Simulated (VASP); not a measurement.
Runs of VASP 6.6.1 on Pd. The structure is that of space group Fm-3m (No. 225), or close to it. The cells are those of the table. 

```tsv
task	level	cell	k mesh	gap on the mesh (eV)	pressure (GPa)
single point	PBE	a = 2.788 Å, angles 60.0°, 1 atom	18 × 18 × 18	none	(a)
relaxation of cell and atoms	PBE	relaxed from a = 2.762 Å, angles 60.0°, 1 atom	18 × 18 × 18	none	0.0
single point	PBEsol	a = 2.762 Å, angles 60.0°, 1 atom	8 × 8 × 8	none	-3.9
single point	PBEsol	a = 2.740 Å, angles 60.0°, 1 atom	18 × 18 × 18	none	-0.3
```

Alike in all rows: potentials or basis VASP PAW PBE potentials, release 64 (Pd); no spin polarisation; cutoff (eV) 500; smearing gaussian 0.1 eV.

Estimate the missing entries.

(a) -0.2.

Caveats: the PAW data sets were made with another functional, which shifts forces and pressure a little (at least some runs); the cell stands under tension (at least some runs).

A k mesh can miss the band edges, and the runs leave out spin-orbit coupling on Pd.

A gap of «none» marks levels without a gap at the run's occupations.

Wall times: PBEsol single point (2 runs), 2.5 to 20 s each; PBE single point, 25 s; PBE cell relaxation, 47 s. They ran on one MPI rank of Intel Xeon (Emerald Rapids) or Intel Xeon 8481C. Launch command: `mpirun -np 1 vasp_std > vasp.out`. The times give a sense of scale, and aren't a controlled comparison. The hosts were shared with other jobs.
